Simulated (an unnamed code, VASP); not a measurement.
## Ta: VASP beside the unnamed code

```
CELL_PARAMETERS angstrom
-2.02991 1.67205 1.67205
1.67205 -2.02991 1.67205
1.67205 1.67205 -2.02991
ATOMIC_POSITIONS crystal
Ta 0.00000 0.00000 0.00000
```

Alike in both runs: task single point; functional r2SCAN; k mesh 22 × 22 × 22; occupations gaussian, width 0.15 eV; no spin polarisation.

```csv
,VASP,unnamed code
version,VASP 6.6.1,unnamed code
potentials or method,"VASP PAW PBE potentials, release 64 (Ta_pv)","scalar-relativistic, plane waves, PAW"
plane-wave cutoff (eV),520,500
valence electrons in the cell,11,13
```

```tsv
	VASP	unnamed code	unnamed code less VASP
gap on the k mesh at the Fermi level (eV)	none	none	-
pressure (GPa)	23.9	22.6	-1.30
traceless stress, the component that is largest in VASP (GPa)	39.39	38.86	-0.527
```

VASP's potentials were made for PBE, not for r2SCAN. A gap of «none» marks a metal or a gap that the smearing closes. VASP's potentials hold 11 valence electrons a cell and the unnamed code's 13, so a difference there can come from the potentials and not from the codes.

Spin-orbit coupling is off throughout.

Run times:

- unnamed code: 48 s of wall time on 1 thread of an Intel Xeon at 2.5 GHz (Skylake/Cascade Lake), started by `dft run input.yaml --threads 1 --pin off --max-ram 2560MiB --backend cpu --events-out ev --progress --plain --runs-dir out`.

Each time is that of a single run on a shared host, so it is rough. A time includes anything else that the run computed. The unnamed code was a development build. These times show the scale of the cost.
